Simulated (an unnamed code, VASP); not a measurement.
## Two plane-wave programs on Zn

```
Zn
1.0
     2.57992    0.00000    0.00000
    -1.28996    2.23427    0.00000
     0.00000    0.00000    8.65468
Zn
3
Direct
  0.00000 0.00000 0.50000
  0.66667 0.33333 0.18796
  0.66667 0.33333 0.81204
```

Alike in both runs: functional PBE; k mesh 6 × 6 × 2; occupations gaussian, width 0.1 eV; no spin polarisation.

The unnamed code relaxed the structure, and its values are those at the end. VASP's run is a single point on that final structure, the one shown.

|  | VASP | unnamed code |
| --- | --- | --- |
| version | VASP 6.6.1 | unnamed code |
| potentials or method | VASP PAW PBE potentials, release 64 (Zn), cutoff 500 eV | scalar-relativistic, plane waves, PAW |
| valence electrons in the cell | 36 | 36 |

```tsv
	VASP	unnamed code	unnamed code less VASP
gap on the k mesh at the Fermi level (eV)	none	none	-
pressure (GPa)	0.3	0.0	-0.26
rms of the force components (eV/Å)	0.003	0.002	-0.0010
```

A gap of «none» marks a metal or a gap that the smearing closes.

The k mesh is coarse, so the values compare programs but aren't converged.

Cost of the runs:

|  | unnamed code | VASP |
| --- | --- | --- |
| wall time | 9.9 s | not given |
| run on | 2 threads | 1 core |
| processor | Arm Neoverse V1 | Intel Xeon 6975P-C (Granite Rapids) |
| launch command | `dft run input.yaml --threads 2 --pin off --max-ram 5120MiB --backend cpu --events-out ev --progress --plain --runs-dir out` | `mpirun -np 1 vasp_std > vasp.out` |

Each time is that of a single run on a host shared with other jobs, which can slow it. The unnamed code's time covers its whole relaxation, of 9 steps. The unnamed code was a development build.
